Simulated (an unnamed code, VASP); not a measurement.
# Na4H in VASP and in the unnamed code

Contents of INCAR:

```
PREC = Accurate
ENCUT = 400
EDIFF = 1E-6
ISMEAR = 0
SIGMA = 0.1
LREAL = False
LASPH = True
NELM = 120
ALGO = Normal
ISIF = 2
LWAVE = False
LCHARG = True
LDIPOL = True
IDIPOL = 3
DIPOL = 0.5 0.5 0.280
GGA = PE
LELF = True
LVHAR = True
LVACPOTAV = True
NBANDS = 40
GGA_COMPAT = False
NELMDL = -8
```

The input KPOINTS:

```
Automatic mesh
0
Gamma
  4 4 1
```

The input POSCAR:

```
Na4H
1.0
    7.2665054626      0.0000000000      0.0000000000
   -2.4221684875      6.8509270508      0.0000000000
    0.0000000000      0.0000000000     20.9665384335
Na H
8 2
Direct
    0.2500000000      0.2500000000      0.1907801811
    0.2500000000      0.7500000000      0.1907801811
    0.7500000000      0.2500000000      0.1907801811
    0.7500000000      0.7500000000      0.1907801811
    0.0000000000      0.0000000000      0.3322693660
    0.0000000000      0.5000000000      0.3322693660
    0.5000000000      0.0000000000      0.3322693660
    0.5000000000      0.5000000000      0.3322693660
    0.1219409038      0.3333333333      0.3537321364
    0.2113924295      0.3333333333      0.3537321364
```

Input for the unnamed code:

```yaml
crystal:
  lattice:
    - [7.2665054626, 0.0, 0.0]
    - [-2.4221684875, 6.8509270508, 0.0]
    - [0.0, 0.0, 20.9665384335]
  atoms:
    - { symbol: Na, position: [0.25, 0.25, 0.1907801811] }
    - { symbol: Na, position: [0.25, 0.75, 0.1907801811] }
    - { symbol: Na, position: [0.75, 0.25, 0.1907801811] }
    - { symbol: Na, position: [0.75, 0.75, 0.1907801811] }
    - { symbol: Na, position: [0.0, 0.0, 0.332269366] }
    - { symbol: Na, position: [0.0, 0.5, 0.332269366] }
    - { symbol: Na, position: [0.5, 0.0, 0.332269366] }
    - { symbol: Na, position: [0.5, 0.5, 0.332269366] }
    - { symbol: H, position: [0.1219409038, 0.3333333333, 0.3537321364] }
    - { symbol: H, position: [0.2113924295, 0.3333333333, 0.3537321364] }
basis:
  ecutwfc: 420
kpoints:
  mp_grid: { grid: [4, 4, 1] }
hamiltonian:
  xc: pbe
scf:
  occupations: { method: gaussian, width: 0.1 }
output:
  forces: true
  eigenvalues: true
efield:
  axis: 3
  dipole_correction: true
  ramp_width: 0.04
```

Alike in both runs: task single point; functional PBE; k mesh 4 × 4 × 1; occupations gaussian, width 0.1 eV; no spin polarisation.

|  | VASP | unnamed code |
| --- | --- | --- |
| version | VASP 6.6.1 | unnamed code |
| potentials or method | VASP PAW PBE potentials, release 64 (Na_pv, H) | scalar-relativistic, plane waves, PAW |
| plane-wave cutoff (eV) | 400 | 420 |
| valence electrons in the cell | 58 | 74 |

|  | VASP | unnamed code | unnamed code less VASP |
| --- | --- | --- | --- |
| gap on the k mesh at the Fermi level (eV) | none | none | - |
| rms of the force components (eV/Å) | 1.281 | 1.274 | -0.0070 |
| work function, face that differs most (eV) | 2.89 | 2.89 | -0.002 |

Atom by atom the forces differ by 0.007 eV/Å (rms over components). A gap of «none» marks a metal or a gap that the smearing closes. The functional is the same, so the differences come from potentials, cutoffs and numerics. VASP's potentials hold 58 valence electrons a cell and the unnamed code's 74, so a difference there can come from the potentials and not from the codes.

Run times:

|  | VASP | unnamed code |
| --- | --- | --- |
| wall time | not given | 27 s |
| run on | 1 core | 1 thread |
| processor | AMD EPYC 9755 | AMD EPYC 7R43 (Zen 3) |
| launch command | `mpirun -np 1 vasp_std > vasp.out` | `dft run input.yaml --threads 1 --pin off --max-ram 3072MiB --backend cpu --events-out ev --progress --plain --runs-dir out` |

Each run was timed once on a shared host, so it is rough. A run may also have computed things that aren't shown. The unnamed code was a development build.
